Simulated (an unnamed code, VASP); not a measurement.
# Ag: VASP beside the unnamed code

```
Ag
1.0
     2.88423    0.00000    0.00000
    -1.44212    2.49782    0.00000
     0.00000    0.00000    9.99318
Ag
4
Direct
  0.33330 0.66670 0.25000
  0.66660 0.33330 0.75000
  0.00000 0.00000 0.00000
  0.00000 0.00000 0.50000
```

Alike in both runs: task single point; functional PBE; k mesh 7 × 7 × 2; occupations fermi-dirac, width 0.1042 eV; no spin polarisation.

```csv
,VASP,unnamed code
version,VASP 6.6.1,unnamed code
potentials or method,"VASP PAW PBE potentials, release 64 (Ag)",PAW plane waves
plane-wave cutoff (eV),500,420
valence electrons in the cell,44,76
```

The unnamed code gave:

```
gap on the k mesh at the Fermi level (eV)                     : none
pressure (GPa)                                                : -0.3
traceless stress, the component that is largest in VASP (GPa) : -3.81
```

Task: What did VASP give for the same quantities?

Result: gap on the k mesh at the Fermi level (eV): none; pressure (GPa): -0.3; traceless stress, the component that is largest in VASP (GPa): -3.77.

A gap of «none» marks a metal or a gap that the smearing closes. VASP's potentials hold 44 valence electrons a cell and the unnamed code's 76, so a difference there can come from the potentials and not from the codes. The unnamed code's warnings: structure snapped to symmetry.
